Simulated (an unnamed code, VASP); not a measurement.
**One calculation of C, two programs**

The input POSCAR:

```
C
1.0
    1.2280479700     -2.1270618200      0.0000000000
    1.2280479700      2.1270618200      0.0000000000
    0.0000000000      0.0000000000      7.1732677600
C
4
Direct
    0.0833794600      0.9166205400      0.7531376000
    0.5833794600      0.4166205400      0.2468624000
    0.9166205400      0.0833794600      0.2468624000
    0.4166205400      0.5833794600      0.7531376000
```

INCAR.step1

```
  PREC = Accurate
  ENCUT = 1430
  ISMEAR = 0
  SIGMA = 0.1
  LREAL = F
  LASPH = T
  NELM = 120
  GGA = PE
  ALGO = Normal
  EDIFF = 1E-5
  LWAVE = T
  LCHARG = F
  GGA_COMPAT = F
  IBRION = 2
  ISIF = 3
  EDIFFG = -0.005
  NELMIN = 4
  NSW = 100
```

The input INCAR.step2:

```
  PREC = Accurate
  ENCUT = 1430
  EDIFF = 1E-7
  ISMEAR = 0
  SIGMA = 0.1
  LREAL = F
  LASPH = T
  NELM = 120
  ALGO = Normal
  ISIF = 3
  LWAVE = F
  LCHARG = F
  METAGGA = R2SCAN
  LMIXTAU = T
  IBRION = 2
  NSW = 80
  EDIFFG = -0.01
  ISTART = 1
  GGA_COMPAT = F
  NELMIN = 4
```

File KPOINTS:

```
regular mesh
0
Gamma
  1 1 1
```

Input for the unnamed code:

```yaml
crystal:
  lattice:
    - [1.22804797, -2.12706182, 0.0]
    - [1.22804797, 2.12706182, 0.0]
    - [0.0, 0.0, 7.17326776]
  atoms:
    - { symbol: C, position: [0.08337946, 0.91662054, 0.7531376] }
    - { symbol: C, position: [0.58337946, 0.41662054, 0.2468624] }
    - { symbol: C, position: [0.91662054, 0.08337946, 0.2468624] }
    - { symbol: C, position: [0.41662054, 0.58337946, 0.7531376] }
basis:
  ecutwfc: 500
kpoints:
  mp_grid: { grid: [1, 1, 1] }
hamiltonian:
  xc: r2scan
scf:
  occupations: { method: gaussian, width: 0.1 }
output:
  forces: true
  stress: true
  eigenvalues: true
relax:
  adjacent_minimum: "off"
  f_tol: 0.01
  max_steps: 60
  cell: { stress_tol: 0.05 }
```

Alike in both runs: task relaxation of cell and atoms; functional r2SCAN; k mesh 1 × 1 × 1; occupations gaussian, width 0.1 eV; no spin polarisation.

|  | VASP | unnamed code |
| --- | --- | --- |
| version | VASP 6.6.1 | unnamed code |
| potentials or method | VASP PAW PBE potentials, release 64 (C_h), cutoff 1430 eV | scalar-relativistic, plane waves, PAW |
| valence electrons in the cell | 16 | 16 |

VASP gave:

* gap on the k mesh at the Fermi level, each at its own relaxed structure (eV): 6.31
* relaxed volume (Å³/atom): 13.12
* relaxed length of the cell vector where the two differ most in proportion (Å): 9.645

Problem. Estimate the unnamed code's values.

Solution. gap on the k mesh at the Fermi level, each at its own relaxed structure (eV): 6.72; relaxed volume (Å³/atom): 15.60; relaxed length of the cell vector where the two differ most in proportion (Å): 11.446.

VASP's potentials were made for PBE, not for r2SCAN. One of these differences is far larger than is usual between the two programs; its cause wasn't traced.

The k mesh is coarse, so the values compare programs but aren't converged. Noted on VASP's run: the volume moved by over 15 %.

Run times:

|  | unnamed code | VASP |
| --- | --- | --- |
| wall time | 52 s | not given |
| run on | 1 thread | 1 core |
| processor | Intel Xeon at 2.5 GHz (Skylake/Cascade Lake) | Intel Xeon Platinum 8488C (Sapphire Rapids) |
| launch command | `dft run input.yaml --threads 1 --pin off --max-ram 2560MiB --backend cpu --events-out ev --progress --plain --runs-dir out` | `mpirun -np 1 vasp_gam > vasp.out` |

Each run was timed once on a host shared with other jobs, which can slow it. The unnamed code's time covers its whole relaxation, of 24 steps. The unnamed code was a development build. These times show the scale of the cost.
